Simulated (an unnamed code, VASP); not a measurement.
CaF in VASP and in the unnamed code

File POSCAR:

```
CaF
1.0
    3.9393010289      0.0000000000      0.0000000000
    0.0000000000      3.9393010289      0.0000000000
    0.0000000000      0.0000000000      5.7019961752
Ca F
2 2
Direct
    0.5000000000      0.0000000000      0.7732765595
    0.0000000000      0.5000000000      0.2267234405
    0.0000000000      0.0000000000      0.0000000000
    0.5000000000      0.5000000000      0.0000000000
```

File INCAR.step1:

```
PREC = Accurate
ENCUT = 660
ISMEAR = 0
SIGMA = 0.1
LREAL = False
LASPH = True
NELM = 120
NBANDS = 25
GGA = PE
ALGO = Normal
EDIFF = 1E-5
LWAVE = True
LCHARG = False
GGA_COMPAT = False
```

File INCAR.step2:

```
PREC = Accurate
ENCUT = 660
EDIFF = 1E-6
ISMEAR = 0
SIGMA = 0.1
LREAL = False
LASPH = True
NELM = 120
ALGO = Normal
ISIF = 2
LWAVE = False
LCHARG = True
METAGGA = R2SCAN
LMIXTAU = True
LELF = True
LVHAR = True
NBANDS = 25
ISTART = 1
GGA_COMPAT = False
```

File KPOINTS:

```
regular mesh
0
Gamma
  12 12 8
```

Input for the unnamed code:

```yaml
crystal:
  lattice:
    - [3.9393010289, 0.0, 0.0]
    - [0.0, 3.9393010289, 0.0]
    - [0.0, 0.0, 5.7019961752]
  atoms:
    - { symbol: Ca, position: [0.5, 0.0, 0.7732765595] }
    - { symbol: Ca, position: [0.0, 0.5, 0.2267234405] }
    - { symbol: F, position: [0.0, 0.0, 0.0] }
    - { symbol: F, position: [0.5, 0.5, 0.0] }
basis:
  ecutwfc: 500
kpoints:
  mp_grid: { grid: [12, 12, 8] }
  band_path:
    path:
      - [[0.0, 0.0, 0.0], [0.0, 0.5, 0.0], [0.5, 0.5, 0.0], [0.0, 0.0, 0.0], [0.0, 0.0, 0.5], [0.0, 0.5, 0.5], [0.5, 0.5, 0.5], [0.0, 0.0, 0.5]]
      - [[0.0, 0.5, 0.0], [0.0, 0.5, 0.5]]
      - [[0.5, 0.5, 0.0], [0.5, 0.5, 0.5]]
    npoints: 14
hamiltonian:
  xc: r2scan
scf:
  occupations: { method: gaussian, width: 0.1 }
  n_extra_bands: 10
output:
  forces: true
  stress: true
  eigenvalues: true
  populations: true
  dos: { projected: true, de: 0.02, nscf_kmesh: { grid: [15, 15, 10] } }
  bader: true
  write_density: true
  write_potential: true
  elf: true
  volumetric_format: npy
```

Alike in both runs: task single point; functional r2SCAN; k mesh 12 × 12 × 8; occupations gaussian, width 0.1 eV; no spin polarisation.

|  | VASP | unnamed code |
| --- | --- | --- |
| version | VASP 6.6.1 | unnamed code |
| potentials or method | VASP PAW PBE potentials, release 64 (Ca_sv, F) | scalar-relativistic, plane waves, PAW |
| plane-wave cutoff (eV) | 660 | 500 |
| valence electrons in the cell | 34 | 34 |

VASP gave:

```
gap on the k mesh at the Fermi level (eV)                     : none
pressure (GPa)                                                : -1.1
traceless stress, the component that is largest in VASP (GPa) : 0.60
rms of the force components (eV/Å)                            : 0.065
```

Which values does the unnamed code return?

gap on the k mesh at the Fermi level (eV): none; pressure (GPa): -1.3; traceless stress, the component that is largest in VASP (GPa): 0.64; rms of the force components (eV/Å): 0.097.

VASP's potentials were made for PBE, not for r2SCAN. Atom by atom the forces differ by 0.031 eV/Å (rms over components). A gap of «none» marks a metal or a gap that the smearing closes. The functional is the same, so the differences come from potentials, cutoffs and numerics.

Run times:

- unnamed code: 79 s of wall time on 1 thread of an AMD EPYC 9R14 (Zen 4), started by `dft run input.yaml --threads 1 --pin off --max-ram 2560MiB --backend cpu --events-out ev --progress --plain --runs-dir out`.

Each run was timed once on a shared host, so it is rough. A run may also have computed things that aren't shown. The unnamed code was a development build. These times show the scale of the cost.
